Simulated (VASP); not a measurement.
# CdSiN2 (P-4m2) in VASP: further runs, part 2 of 2

VASP 6.6.1.

## (3) Single point, PBE (12.77 Å³/atom)

This run uses another cell than the first one, of 12.77 Å³/atom.

INCAR

```
SYSTEM = CdSiN2
PREC = Accurate
ENCUT = 520
EDIFF = 1E-6
ISMEAR = 0
SIGMA = 0.01
LREAL = .FALSE.
LASPH = .TRUE.
NELM = 80
ALGO = Normal
ISIF = 2
LWAVE = .FALSE.
LCHARG = .TRUE.
GGA = PE
LELF = .TRUE.
LVHAR = .TRUE.
NBANDS = 21
```

KPOINTS

```
Automatic mesh
0
G
  8 8 4
  0 0 0
```

POSCAR

```
CdSiN2
1.0
    3.1230339253      0.0000000000      0.0000000000
    0.0000000000      3.1230339253      0.0000000000
    0.0000000000      0.0000000000      5.2389465991
Cd N Si
1 2 1
Direct
    0.0000000000      0.0000000000      0.0000000000
    0.0000000000      0.5000000000      0.3198118653
    0.5000000000      0.0000000000      0.6801881347
    0.5000000000      0.5000000000      0.5000000000
```

Potentials or basis: VASP PAW PBE potentials, release 64 (Cd, N, Si).

Run with:

```bash
$ cat potpaw_PBE.64/Cd/POTCAR potpaw_PBE.64/N/POTCAR potpaw_PBE.64/Si/POTCAR > POTCAR
$ mpirun -np 1 vasp_std > vasp.out
```

It took 28 s on 1 thread of Intel Xeon 8481C, shared host; peak memory 0.19 GiB.

It converged, with:

| Quantity | Value |
| --- | --- |
| Free energy | -24.2328 eV |
| Pressure | -8.7 GPa |
| Largest force | 0.276 eV/Å |
| Band gap on the k mesh | 0.70 eV (least direct gap 0.76 eV) |

Forces in eV/Å, atoms in the order of the input:
```
Cd   0.000  0.000  0.000
N    0.000  0.000  0.276
N    0.000  0.000 -0.276
Si   0.000  0.000  0.000
```

Levels at points of the mesh, in eV from the valence-band top:
```
           k point  band 11  band 12  band 13  band 14  band 15  band 16
(0.00, 0.00, 0.00)    -2.29    -0.05    -0.05     0.70     3.97     5.64
(0.50, 0.00, 0.00)    -3.03    -2.98    -0.08     3.93     4.69     4.84
(0.50, 0.50, 0.00)    -2.43    -2.43    -1.47     2.85     2.85     6.00
(0.00, 0.00, 0.50)    -3.50    -0.42    -0.42     3.35     3.55     3.82
(0.50, 0.00, 0.50)    -1.79    -1.29     0.00     2.86     3.55     5.68
(0.50, 0.50, 0.50)    -3.20    -3.20    -1.79     5.34     5.34     7.11
```

Caveat: the cell stands under tension; semilocal functionals underestimate gaps, and a narrow one can read as zero. A k mesh can miss the band edges.

## (4) Single point, PBE

This run uses another cell than the first one, of 12.05 Å³/atom.

INCAR

```
ALGO     = Normal         # electronic algorithm
EDIFF    = 1E-7           # SCF threshold, eV
ENCUT    = 520            # plane-wave cutoff, eV
GGA      = PE             # functional
ISIF     = 2              # what is computed and relaxed
ISMEAR   = 0              # smearing method
LASPH    = True           # aspherical terms in the spheres
LCHARG   = True           # write CHGCAR
LELF     = True           # ELF
LREAL    = False          # projectors in reciprocal space
LVHAR    = True         
LWAVE    = False          # write WAVECAR
NBANDS   = 21             # bands
NELM     = 100            # most SCF steps
PREC     = Accurate       # precision mode
SIGMA    = 0.01           # smearing width, eV
```

KPOINTS

```
k-points
0
Gamma
  8 8 4
```

POSCAR

```
CdSiN2
1.0
    3.0629606225      0.0000000000      0.0000000000
    0.0000000000      3.0629606225      0.0000000000
    0.0000000000      0.0000000000      5.1381725337
Cd N Si
1 2 1
Direct
    0.0000000000      0.0000000000      0.0000000000
    0.0000000000      0.5000000000      0.3198118653
    0.5000000000      0.0000000000      0.6801881347
    0.5000000000      0.5000000000      0.5000000000
```

Run with:

```bash
$ cat potpaw_PBE.64/Cd/POTCAR potpaw_PBE.64/N/POTCAR potpaw_PBE.64/Si/POTCAR > POTCAR
$ mpirun -np 1 vasp_std > vasp.out
```

It took 16 s on 1 thread of Intel Xeon 8481C, shared host; peak memory 0.19 GiB.

The run converged. Its results:

```
Free energy            : -24.3078 eV
Pressure               : 0.7 GPa
Largest force          : 0.106 eV/Å
Band gap on the k mesh : 1.05 eV (least direct gap 1.09 eV)
```

Forces in eV/Å, atoms in the order of the input:
```
Cd   0.000  0.000  0.000
N    0.000  0.000  0.106
N    0.000  0.000 -0.106
Si   0.000  0.000  0.000
```

Stress tensor (GPa, compression positive):
```
0.50 0.00 0.00
0.00 0.50 0.00
0.00 0.00 1.02
```

Levels at points of the mesh, in eV from the valence-band top:
```csv
k point,band 9,band 10,band 11,band 12,band 13,band 14,band 15,band 16,band 17,band 18
"(0.00, 0.00, 0.00)",-3.91,-3.91,-2.43,-0.04,-0.04,1.05,4.24,6.09,10.58,10.88
"(0.50, 0.00, 0.00)",-4.82,-3.19,-3.19,-3.05,-0.10,4.06,5.17,5.17,9.23,9.86
"(0.50, 0.50, 0.00)",-4.92,-3.71,-2.47,-2.47,-1.60,2.89,2.89,6.44,7.16,10.59
"(0.00, 0.00, 0.50)",-3.80,-3.58,-3.58,-0.45,-0.45,3.60,4.00,4.01,8.05,11.58
"(0.50, 0.00, 0.50)",-5.29,-3.21,-1.84,-1.35,0.00,3.14,3.88,6.03,8.86,9.19
"(0.50, 0.50, 0.50)",-4.54,-4.09,-3.34,-3.34,-1.82,5.50,5.50,7.43,7.43,8.18
```

A k mesh can miss the band edges.

## (5) Single point, PBE (11.33 Å³/atom)

This run uses another cell than the first one, of 11.33 Å³/atom.

INCAR

```
SYSTEM = CdSiN2
PREC = Accurate ; ENCUT = 520
EDIFF = 1E-6 ; ISMEAR = 0
SIGMA = 0.01 ; LREAL = .FALSE.
LASPH = .TRUE. ; NELM = 80
ALGO = Normal ; ISIF = 2
LWAVE = .FALSE. ; LCHARG = .FALSE.
GGA = PE ; NBANDS = 21
```

KPOINTS

```
regular mesh
0
G
  8 8 4
  0 0 0
```

POSCAR

```
CdSiN2
1.0
    3.0004336773      0.0000000000      0.0000000000
    0.0000000000      3.0004336773      0.0000000000
    0.0000000000      0.0000000000      5.0332824382
Cd N Si
1 2 1
Direct
    0.0000000000      0.0000000000      0.0000000000
    0.0000000000      0.5000000000      0.3198118653
    0.5000000000      0.0000000000      0.6801881347
    0.5000000000      0.5000000000      0.5000000000
```

Run with:

```bash
$ cat potpaw_PBE.64/Cd/POTCAR potpaw_PBE.64/N/POTCAR potpaw_PBE.64/Si/POTCAR > POTCAR
$ mpirun -np 1 vasp_std > vasp.out
```

Run time: 17 s. Hardware: 1 thread of Intel Xeon 8481C, shared host; peak memory 0.19 GiB.

The run converged. Its results:

- Free energy: -24.1838 eV
- Pressure: 13.6 GPa
- Largest force: 0.114 eV/Å
- Band gap on the k mesh: 1.41 eV (least direct gap 1.43 eV)

Forces on the atoms (eV/Å):
```
Cd   0.000  0.000  0.000
N    0.000  0.000 -0.114
N    0.000  0.000  0.114
Si   0.000  0.000  0.000
```

Stress tensor (GPa, compression positive):
```
13.16  0.00  0.00
 0.00 13.16  0.00
 0.00  0.00 14.39
```

Levels at points of the mesh, in eV from the valence-band top:
```tsv
k point	band 10	band 11	band 12	band 13	band 14	band 15	band 16	band 17
(0.00, 0.00, 0.00)	-4.06	-2.60	-0.02	-0.02	1.41	4.54	6.57	11.08
(0.50, 0.00, 0.00)	-3.36	-3.26	-3.12	-0.12	4.21	5.53	5.70	9.64
(0.50, 0.50, 0.00)	-3.85	-2.50	-2.50	-1.74	2.93	2.93	6.92	7.45
(0.00, 0.00, 0.50)	-3.67	-3.67	-0.49	-0.49	3.87	4.19	4.52	8.38
(0.50, 0.00, 0.50)	-3.29	-1.90	-1.41	0.00	3.42	4.24	6.42	9.23
(0.50, 0.50, 0.50)	-4.43	-3.50	-3.50	-1.84	5.68	5.68	7.77	7.77
```

Caveat: the cell stands under pressure. A k mesh can miss the band edges.

## (6) Single point, PBE (12.41 Å³/atom)

This run uses another cell than the first one, of 12.41 Å³/atom.

INCAR

```
  PREC = Accurate
  ENCUT = 520
  EDIFF = 1E-6
  ISMEAR = 0
  SIGMA = 0.01
  LREAL = F
  LASPH = T
  NELM = 60
  ALGO = Normal
  ISIF = 2
  LWAVE = F
  LCHARG = F
  GGA = PE
  NBANDS = 21
```

KPOINTS

```
regular mesh
0
Gamma
  8 8 4
```

POSCAR

```
CdSiN2
1.0
    3.0932889377      0.0000000000      0.0000000000
    0.0000000000      3.0932889377      0.0000000000
    0.0000000000      0.0000000000      5.1890488378
Cd N Si
1 2 1
Direct
    0.0000000000      0.0000000000      0.0000000000
    0.0000000000      0.5000000000      0.3198118653
    0.5000000000      0.0000000000      0.6801881347
    0.5000000000      0.5000000000      0.5000000000
```

Potentials or basis: VASP PAW PBE potentials, release 64 (Cd, N, Si).

Run with:

```bash
$ cat potpaw_PBE.64/Cd/POTCAR potpaw_PBE.64/N/POTCAR potpaw_PBE.64/Si/POTCAR > POTCAR
$ mpirun -np 1 vasp_std > vasp.out
```

It took 17 s on 1 thread of Intel Xeon 8481C, shared host; peak memory 0.19 GiB.

Results (log left out):

- Free energy: -24.2913 eV
- Pressure: -4.4 GPa
- Largest force: 0.196 eV/Å
- Band gap on the k mesh: 0.88 eV (least direct gap 0.92 eV)

Forces in eV/Å, atoms in the order of the input:
```
Cd   0.000  0.000  0.000
N    0.000  0.000  0.196
N    0.000  0.000 -0.196
Si   0.000  0.000  0.000
```

Stress tensor (GPa, compression positive):
```
-4.47  0.00  0.00
 0.00 -4.47  0.00
 0.00  0.00 -4.20
```

Levels at points of the mesh, in eV from the valence-band top:
| k point | band 9 | band 10 | band 11 | band 12 | band 13 | band 14 | band 15 | band 16 | band 17 | band 18 |
| --- | --- | --- | --- | --- | --- | --- | --- | --- | --- | --- |
| (0.00, 0.00, 0.00) | -3.84 | -3.84 | -2.36 | -0.05 | -0.05 | 0.88 | 4.10 | 5.86 | 10.34 | 10.63 |
| (0.50, 0.00, 0.00) | -4.70 | -3.15 | -3.11 | -3.01 | -0.09 | 3.99 | 4.93 | 5.00 | 9.03 | 9.60 |
| (0.50, 0.50, 0.00) | -4.82 | -3.64 | -2.45 | -2.45 | -1.53 | 2.87 | 2.87 | 6.22 | 7.01 | 10.37 |
| (0.00, 0.00, 0.50) | -3.77 | -3.54 | -3.54 | -0.44 | -0.44 | 3.47 | 3.77 | 3.91 | 7.90 | 11.29 |
| (0.50, 0.00, 0.50) | -5.23 | -3.17 | -1.82 | -1.32 | 0.00 | 3.00 | 3.71 | 5.85 | 8.68 | 8.99 |
| (0.50, 0.50, 0.50) | -4.49 | -3.94 | -3.27 | -3.27 | -1.81 | 5.42 | 5.42 | 7.27 | 7.27 | 7.86 |

Caveat: the cell stands under tension.

## (7) The runs side by side

```tsv
cell	gap on the mesh (eV)	pressure (GPa)	largest force (eV/Å)
a = 3.032, b = 3.032, c = 5.086 Å, 4 atoms	1.23	6.6	-
a = 3.123, b = 3.123, c = 5.239 Å, 4 atoms	0.70	-8.7	0.28
a = 3.063, b = 3.063, c = 5.138 Å, 4 atoms	1.05	0.7	0.11
a = 3.000, b = 3.000, c = 5.033 Å, 4 atoms	1.41	13.6	0.11
a = 3.093, b = 3.093, c = 5.189 Å, 4 atoms	0.88	-4.4	0.20
```

Alike in all rows: task single point; level PBE; potentials or basis VASP PAW PBE potentials, release 64 (Cd, N, Si); no spin polarisation; k mesh 8 × 8 × 4; cutoff (eV) 520; smearing gaussian 0.01 eV.

Caveats: the cell stands under pressure (at least some runs); the cell stands under tension (at least some runs); semilocal functionals underestimate gaps, and a narrow one can read as zero (at least some runs).

Total energies depend on the potentials used, so only differences within one code and one set of settings carry meaning.
